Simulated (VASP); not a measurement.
Here is a VASP 6.6.1 calculation.

POSCAR

```
Al2Ru
1.0
    3.1218205062      0.0000000000      0.0000000000
    0.0000000000      3.1218205062      0.0000000000
    0.2533495031      0.0000000000      8.4449834362
Al Ru
4 2
Direct
    0.5002398186      0.5000000000      0.1590380445
   -0.0002398186      0.0000000000      0.3409619555
    0.0002398186      0.0000000000      0.6590380445
    0.4997601814      0.5000000000      0.8409619555
    0.0000000000      0.0000000000      0.0000000000
    0.5000000000      0.5000000000      0.5000000000
```

Contents of INCAR.step1:

```
SYSTEM = Al2Ru
PREC     = Accurate       ! precision mode
ENCUT    = 520            ! plane-wave cutoff, eV
ISMEAR   = 0              ! smearing method
SIGMA    = 0.1            ! smearing width, eV
LREAL    = .False.        ! projectors in reciprocal space
LASPH    = .True.         ! aspherical terms in the spheres
NELM     = 80             ! most SCF steps
NBANDS   = 29             ! bands
GGA      = PE             ! functional
ALGO     = Normal         ! electronic algorithm
EDIFF    = 1E-4           ! SCF threshold, eV
LWAVE    = .True.         ! write WAVECAR
LCHARG   = .False.        ! write CHGCAR
```

The input INCAR.step2:

```
SYSTEM = Al2Ru
PREC     = Accurate       ! precision mode
ENCUT    = 520            ! plane-wave cutoff, eV
EDIFF    = 1E-6           ! SCF threshold, eV
ISMEAR   = 0              ! smearing method
SIGMA    = 0.1            ! smearing width, eV
LREAL    = .False.        ! projectors in reciprocal space
LASPH    = .True.         ! aspherical terms in the spheres
NELM     = 80             ! most SCF steps
ALGO     = Normal         ! electronic algorithm
ISIF     = 2              ! what is computed and relaxed
LWAVE    = .False.        ! write WAVECAR
LCHARG   = .False.        ! write CHGCAR
METAGGA  = R2SCAN         ! meta-GGA
LMIXTAU  = .True.       
NBANDS   = 29             ! bands
ISTART   = 1
```

File KPOINTS:

```
regular mesh
0
Gamma
  12 12 4
  0 0 0
```

Potentials or basis: VASP PAW PBE potentials, release 64 (Al, Ru_pv).

The run is started by

```console
$ cat potpaw_PBE.64/Al/POTCAR potpaw_PBE.64/Ru_pv/POTCAR > POTCAR
$ cp INCAR.step1 INCAR
$ mpirun -np 1 vasp_std > vasp.out
$ cp INCAR.step2 INCAR
$ mpirun -np 1 vasp_std > vasp.out
```

(1) What does it give for the largest force?

(2) What does it give for the pressure?

Results:

(1) 0.014 eV/Å.

(2) 0.0 GPa.

Caveat: the cell differs from its parent crystal (shear of c along a, cell held: +3.0 %, then relaxed in part); the PAW data sets were made with another functional, which shifts forces and pressure a little.

Cost: the r2SCAN single point behind this (6 atoms in its input) needed 6.7 min of wall time on one MPI rank of Intel Xeon 6975P-C (Granite Rapids). The host was shared with other jobs.
